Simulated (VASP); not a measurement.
Write the native input for VASP 6.6.1 that does the following.

| Property | Result |
| --- | --- |
| Task | single point |
| Functional | PBE |
| Potentials or basis | VASP PAW PBE potentials, release 64 (Ag) |
| Cutoff | 400 eV |
| k mesh | 12 × 12 × 1 |
| Occupations | fermi-dirac, width 0.05 eV |
| Spin | non-collinear spin, zero start, spin-orbit coupling |
| Starting moments | [[0.0, 0.0, 0.0]] μB |
| Dipole correction | yes |
| Further INCAR settings | ALGO = Normal; EDIFF = 1e-06; NBANDS = 22; NELMDL = -8 |

The structure of Ag lies in POSCAR:

```
Ag
1.0
    2.7971058870      0.0000000000      0.0000000000
   -1.3985529435      2.4223647552      0.0000000000
    0.0000000000      0.0000000000     16.0000000000
Ag
1
Direct
    0.0000000000      0.0000000000      0.5000000000
```

One way to write it, as run:

INCAR

```
PREC     = Accurate       # precision mode
ENCUT    = 400            # plane-wave cutoff, eV
EDIFF    = 1E-6           # SCF threshold, eV
ISMEAR   = -1             # smearing method
SIGMA    = 0.05           # smearing width, eV
LREAL    = F              # projectors in reciprocal space
LASPH    = T              # aspherical terms in the spheres
NELM     = 200            # most SCF steps
ALGO     = Normal         # electronic algorithm
ISIF     = 2              # what is computed and relaxed
LWAVE    = F              # write WAVECAR
LCHARG   = F              # write CHGCAR
MAGMOM   = 0 0 0          # initial moments
LORBIT   = 11             # projections on sites
LSORBIT  = T              # spin-orbit coupling
GGA_COMPAT= F            
LORBMOM  = T            
LMAXMIX  = 4              # l up to which the mixer works
LDIPOL   = T            
IDIPOL   = 3            
DIPOL    = 0.5 0.5 0.500
GGA      = PE             # functional
NBANDS   = 22             # bands
NELMDL   = -8
```

KPOINTS

```
Automatic mesh
0
Gamma
  12 12 1
```

Potentials or basis: VASP PAW PBE potentials, release 64 (Ag).

Launch:

```sh
$ cat potpaw_PBE.64/Ag/POTCAR > POTCAR
$ mpirun -np 1 vasp_ncl > vasp.out
```

Results of the run:

```json
{"Net moment": "0.00 μB per cell", "Valence electrons inside the program's atomic spheres": "Ag 9.83"}
```

Run time: 2.6 min on 1 thread of Intel Xeon 8481C, on a shared host, peak memory 0.32 GiB.
